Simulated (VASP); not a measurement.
# Ta in VASP: single point with PBE

Aim: the single point of Ta with PBE.

All numbers are computed with VASP 6.6.1; they aren't measurements. Logs are shortened: lines on timing, memory, paths and dates and some standing lists are left out, and cuts for length are marked.

### Step 1. The cell of the first run

The cell holds a slab with vacuum, 3 atoms: a = 2.874 Å, b = 2.874 Å, c = 23.833 Å, α = 90.00°, β = 90.00°, γ = 109.47°.

### Step 2. Single point, PBE

The input, INCAR:

```
SYSTEM = Ta
ALGO = Normal
DIPOL = 0.5 0.5 0.347
EDIFF = 1E-6
ENCUT = 400
GGA = PE
GGA_COMPAT = .FALSE.
IDIPOL = 3
ISIF = 2
ISMEAR = 1
LASPH = .TRUE.
LCHARG = .FALSE.
LDIPOL = .TRUE.
LREAL = .FALSE.
LWAVE = .FALSE.
NBANDS = 24
NELM = 120
NELMDL = -8
PREC = Accurate
SIGMA = 0.1
```

The input, KPOINTS:

```
k-points
0
G
  12 12 1
  0 0 0
```

The input, POSCAR:

```
Ta
1.0
    2.8742890860      0.0000000043      0.0000000000
   -0.9580963242      2.7099057518      0.0000000000
    0.0000000000      0.0000000000     23.8328973579
Ta
3
Direct
    0.0000000000      0.0000000000      0.2517528570
    0.4997573588      0.5002426412      0.3460890209
   -0.0004197449      0.0004197449      0.4445555331
```

Potentials or basis: VASP PAW PBE potentials, release 64 (Ta_pv).

The run is started by

```console
cat potpaw_PBE.64/Ta_pv/POTCAR > POTCAR
mpirun -np 1 vasp_std > vasp.out
```

OUTCAR:

```text
SYSTEM = Ta
   EDIFF = 1E-6
   ENCUT = 400
   GGA = PE
   ISIF = 2
   ISMEAR = 1
   LASPH = .TRUE.
   LREAL = .FALSE.
   NELM = 120
   NELMDL = -8
   PREC = Accurate

 ion  position               nearest neighbor table
   1  0.000  0.000  0.252-   2 2.79   2 2.79   2 3.25   2 3.25
   2  0.500  0.500  0.346-   1 2.79   1 2.79   3 2.87   3 2.87   1 3.25   1 3.25   3 3.32   3 3.32

   3  1.000  0.000  0.445-   2 2.87   2 2.87   2 3.32   2 3.32

  LATTYP: Found a base centered orthorhombic cell.
 ALAT       =     3.3189431913
 B/A-ratio  =     1.4142135392
 C/A-ratio  =     7.1808693261

  Lattice vectors:

 A1 = (   2.8742890860,   0.0000000043,   0.0000000000)
 A2 = (  -0.9580963242,   2.7099057518,   0.0000000000)
 A3 = (   0.0000000000,   0.0000000000,  23.8328973579)

Analysis of symmetry for initial positions (statically):
=====================================================================
 Subroutine PRICEL returns:
 Original cell was already a primitive cell.

 Routine SETGRP: Setting up the symmetry group for a
 base centered orthorhombic supercell.

 Subroutine GETGRP returns: Found  2 space group operations
 (whereof  2 operations were pure point group operations)
 out of a pool of  8 trial point group operations.

The static configuration has the point symmetry C_1h.

Analysis of symmetry for dynamics (positions and initial velocities):
=====================================================================
 Subroutine PRICEL returns:
 Original cell was already a primitive cell.

 Routine SETGRP: Setting up the symmetry group for a
 base centered orthorhombic supercell.

 Subroutine GETGRP returns: Found  2 space group operations
 (whereof  2 operations were pure point group operations)
 out of a pool of  8 trial point group operations.

The dynamic configuration has the point symmetry C_1h.

 Subroutine INISYM returns: Found  2 space group operations
 (whereof  2 operations are pure point group operations),
 and found     1 'primitive' translations

----------------------------------------------------------------------------------------

                                     Primitive cell

  volume of cell :     185.6357

  direct lattice vectors                    reciprocal lattice vectors
     2.874289086  0.000000004  0.000000000     0.347912117  0.123005503  0.000000000
    -0.958096324  2.709905752  0.000000000    -0.000000001  0.369016523  0.000000000
     0.000000000  0.000000000 23.832897358     0.000000000  0.000000000  0.041958809

  length of vectors
     2.874289086  2.874289086 23.832897358     0.369016523  0.369016523  0.041958809

  position of ions in fractional coordinates (direct lattice)
     0.000000000  0.000000000  0.251752857
     0.499757359  0.500242641  0.346089021
     0.999580255  0.000419745  0.444555533

  ion indices of the primitive-cell ions
   primitive index   ion index
                 1           1
                 2           2
                 3           3

----------------------------------------------------------------------------------------

 KPOINTS: k-points

Automatic generation of k-mesh.
 Grid dimensions read from file:
 generate k-points for:   12   12    1

 Generating k-lattice:

  Cartesian coordinates                     Fractional coordinates (reciprocal lattice)
     0.028992676  0.010250459  0.000000000     0.083333333 -0.000000000  0.000000000
    -0.000000000  0.030751377  0.000000000     0.000000000  0.083333333  0.000000000
     0.000000000  0.000000000  0.041958809     0.000000000  0.000000000  1.000000000

  Length of vectors
     0.030751377  0.030751377  0.041958809

  Shift w.r.t. Gamma in fractional coordinates (k-lattice)
     0.000000000  0.000000000  0.000000000

 Subroutine IBZKPT returns following result:
 ===========================================

 Found     43 irreducible k-points:

 Following reciprocal coordinates:
            Coordinates               Weight
  0.000000  0.000000  0.000000      1.000000
  0.083333 -0.000000  0.000000      4.000000
  0.166667 -0.000000  0.000000      4.000000
  0.250000 -0.000000  0.000000      4.000000
  0.333333 -0.000000  0.000000      4.000000
  0.416667 -0.000000  0.000000      4.000000
[... 16 lines left out ...]
  0.500000  0.166667  0.000000      4.000000
 -0.416667  0.166667  0.000000      4.000000
 [... further k-points ...]
   k-points           NKPTS =     43   k-points in BZ     NKDIM =     43   number of bands    NBANDS=     24
   number of dos      NEDOS =    301   number of ions     NIONS =      3
   total plane-waves  NPLWV =  64000
   dimension x,y,z NGX =    20 NGY =   20 NGZ =  160
   dimension x,y,z NGXF=    40 NGYF=   40 NGZF=  320
   ions per type =               3
   NGX,Y,Z   is equivalent  to a cutoff of  11.57, 11.57, 11.16 a.u.
   NGXF,Y,Z  is equivalent  to a cutoff of  23.14, 23.14, 22.32 a.u.
 SYSTEM =  Ta
   PREC   = accura    normal or accurate (medium, high low for compatibility)
   ISTART =      0    job   : 0-new  1-cont  2-samecut
   ICHARG =      2    charge: 1-file 2-atom 10-const
   ISPIN  =      1    spin polarized calculation?
   LNONCOLLINEAR =      F non collinear calculations
   LSORBIT =      F    spin-orbit coupling
   LASPH  =      T    aspherical Exc in radial PAW
   ENCUT  =  400.0 eV  29.40 Ry    5.42 a.u.   4.69  4.69 38.87*2*pi/ulx,y,z
   NELM   =    120;   NELMIN=  2; NELMDL= -8     # of ELM steps
   EDIFF  = 0.1E-05   stopping-criterion for ELM
   LREAL  =      F    real-space projection
[... 7 lines left out ...]
   TEBEG  =    0.0;   TEEND  =   0.0 temperature during run
   PSTRESS=    0.0 pullay stress
   NELECT =      33.0000    total number of electrons
   NUPDOWN=      -1.0000    fix difference up-down
   EMIN   =  10.00;   EMAX   =-10.00  energy-range for DOS
   EFERMI =   0.00;   METHOD = LEGACY
   ISMEAR =     1;   SIGMA  =   0.10  broadening in eV -4-tet -1-fermi 0-gaus
   EFERMI_NEDOS =   21; number of points for ismear=-14 and -15
   IALGO  =     38    algorithm
   IMIX   =      4    mixing-type and parameters
     AMIX     =   0.40;   BMIX     =  1.00
     AMIX_MAG =   1.60;   BMIX_MAG =  1.00
  volume/ion in A,a.u.               =      61.88       417.58
  Fermi-wavevector in a.u.,A,eV,Ry     =   0.920504  1.739500 11.528591  0.847328
  Thomas-Fermi vector in A             =   2.045817
   LORBIT       =      0    0 simple, 1 ext, 2 COOP (PROOUT), +10 PAW based schemes
   GGA     = PE    functional components
   LHFCALC =     F    Hartree Fock is set to
   AEXX    =    0.0000 exact exchange contribution
   IVDW    =     0    specifies the selected vdW correction
   LEPSILON=     F    determine dielectric tensor
   LRPA    =     F    only Hartree local field effects (RPA)
 non-spin polarized calculation
 Methfessel and Paxton  Order N= 1 SIGMA  =   0.10
  energy-cutoff  :      400.00
  volume of cell :      185.64
 maximum number of plane-waves:      3417
   NGX =  9   NGY =  9   NGZ = 77

 dipolmoment           0.000000      0.000000     -0.002537 electrons x Angstroem

 number of electron      33.0000012 magnetization

 dipolmoment           0.000000      0.000000      0.004347 electrons x Angstroem

 Free energy of the ion-electron system (eV)
  ---------------------------------------------------
  ext. energy  EPLUGINS =         0.00000000
  ---------------------------------------------------
  free energy    TOTEN  =       -33.11259551 eV

  energy without entropy =      -33.11509747  energy(sigma->0) =      -33.11342950

 E-fermi :  -1.5841     XC(G=0):  -4.5932

 val. band max:       -1.5864498111   @ k =  -0.1667   0.1667   0.0000
 cond. band min:      -1.5723222197   @ k =   0.3333   0.0833   0.0000
 fundamental gap:      0.0141275914
 Fermi energy:        -1.5841281921

 k-point     1 :       0.0000    0.0000    0.0000
  band No.  band energies     occupation
      1     -36.0703      2.00000
      2     -35.7975      2.00000
      3     -35.3531      2.00000
      4     -35.2914      2.00000
      5     -35.1277      2.00000
      6     -35.1143      2.00000
[... 16 lines left out ...]
     23       1.7751      0.00000
     24       2.0361      0.00000

 k-point     2 :       0.0833   -0.0000    0.0000
  band No.  band energies     occupation
      1     -36.0540      2.00000
      2     -35.8000      2.00000
      3     -35.3777      2.00000
      4     -35.3446      2.00000
      5     -35.1437      2.00000
      6     -35.1162      2.00000
[... 16 lines left out ...]
     23       1.7195      0.00000
     24       2.0884      0.00000

 k-point     3 :       0.1667   -0.0000    0.0000
  band No.  band energies     occupation
      1     -36.0096      2.00000
      2     -35.8118      2.00000
      3     -35.4855      2.00000
      4     -35.4685      2.00000
      5     -35.1947      2.00000
      6     -35.1705      2.00000
[... 16 lines left out ...]
     23       1.6076      0.00000
     24       1.9346      0.00000

 k-point     4 :       0.2500   -0.0000    0.0000
  band No.  band energies     occupation
      1     -35.9564      2.00000
      2     -35.8455      2.00000
      3     -35.6605      2.00000
      4     -35.6338      2.00000
      5     -35.2694      2.00000
      6     -35.2335      2.00000
[... 16 lines left out ...]
     23       1.9044      0.00000
     24       1.9284      0.00000

 k-point     5 :       0.3333   -0.0000    0.0000
  band No.  band energies     occupation
      1     -35.9708      2.00000
      2     -35.9111      2.00000
      3     -35.8175      2.00000
      4     -35.7509      2.00000
      5     -35.3785      2.00000
      6     -35.2831      2.00000
[... 451 lines left out ...]
 k-point    22 :       0.4167    0.1667    0.0000
  band No.  band energies     occupation
      1     -36.0351      2.00000
      2     -35.9496      2.00000
      3     -35.9400      2.00000
      4     -35.6883      2.00000
      5     -35.4951      2.00000
      6     -35.4799      2.00000
[... 16 lines left out ...]
     23       2.7393      0.00000
     24       3.2301      0.00000

 k-point    23 :       0.5000    0.1667    0.0000
  band No.  band energies     occupation
      1     -36.0523      2.00000
      2     -35.9775      2.00000
      3     -35.9381      2.00000
      4     -35.7179      2.00000
      5     -35.5129      2.00000
      6     -35.4471      2.00000
[... 16 lines left out ...]
     23       2.7834      0.00000
     24       3.4506      0.00000

 k-point    24 :      -0.4167    0.1667    0.0000
  band No.  band energies     occupation
      1     -35.9925      2.00000
      2     -35.9181      2.00000
      3     -35.8777      2.00000
      4     -35.7643      2.00000
      5     -35.5060      2.00000
      6     -35.4049      2.00000
[... 16 lines left out ...]
     23       2.7604      0.00000
     24       3.2215      0.00000

 [... further k-points ...]

------------------------ aborting loop because EDIFF is reached ----------------------------------------

 vacuum level on the upper side and lower side of the slab       (xc-potential included)         0.041        -0.057

  FORCE on cell =-STRESS in cart. coord.  units (eV):
  Direction    XX          YY          ZZ          XY          YZ          ZX
  --------------------------------------------------------------------------------------
  -------------------------------------------------------------------------------------
  Total       -3.8637694     -3.9282871     -0.9347963     -0.0912417     -0.0052264      0.0073912
  in kB      -33.3472717    -33.9041081     -8.0680039     -0.7874856     -0.0451074      0.0637915
  external PRESSURE =     -25.1064613 kB  Pullay stress =       0.0000000 kB

 VOLUME and BASIS-vectors are now :
 -----------------------------------------------------------------------------
  energy-cutoff  :      400.00
  volume of cell :      185.64
      direct lattice vectors                 reciprocal lattice vectors
     2.874289086  0.000000004  0.000000000     0.347912117  0.123005503  0.000000000
    -0.958096324  2.709905752  0.000000000    -0.000000001  0.369016523  0.000000000
     0.000000000  0.000000000 23.832897358     0.000000000  0.000000000  0.041958809

 POSITION                                       TOTAL-FORCE (eV/Angst)
 -----------------------------------------------------------------------------------
      0.00000      0.00000      6.00000        -0.002127      0.001504     -0.044003
      0.95717      1.35561      8.24830         0.000970     -0.000686      0.469409
      2.87268      0.00114     10.59505         0.001157     -0.000818     -0.425406
 -----------------------------------------------------------------------------------
    total drift:                                0.000074     -0.000052     -0.000213

  FREE ENERGIE OF THE ION-ELECTRON SYSTEM (eV)
  ---------------------------------------------------
  free  energy   TOTEN  =       -33.1125955140 eV

  energy  without entropy=      -33.1150974672  energy(sigma->0) =      -33.11342950

 vacuum level on the upper side and lower side of the slab         3.234         3.066
```

Wall time 4.1 min (1 thread of Intel Xeon 8481C, shared host); peak memory 0.29 GiB.

What came out:

```
Free energy            : -33.1126 eV
Largest force          : 0.469 eV/Å
Band gap on the k mesh : zero (an odd number of electrons rules out a gap without spin polarisation)
```

Forces in eV/Å, atoms in the order of the input:
```
Ta  -0.002  0.002 -0.044
Ta   0.001 -0.001  0.469
Ta   0.001 -0.001 -0.425
```

Caveat: spin-orbit coupling is left out, which moves the levels of the heavy elements.
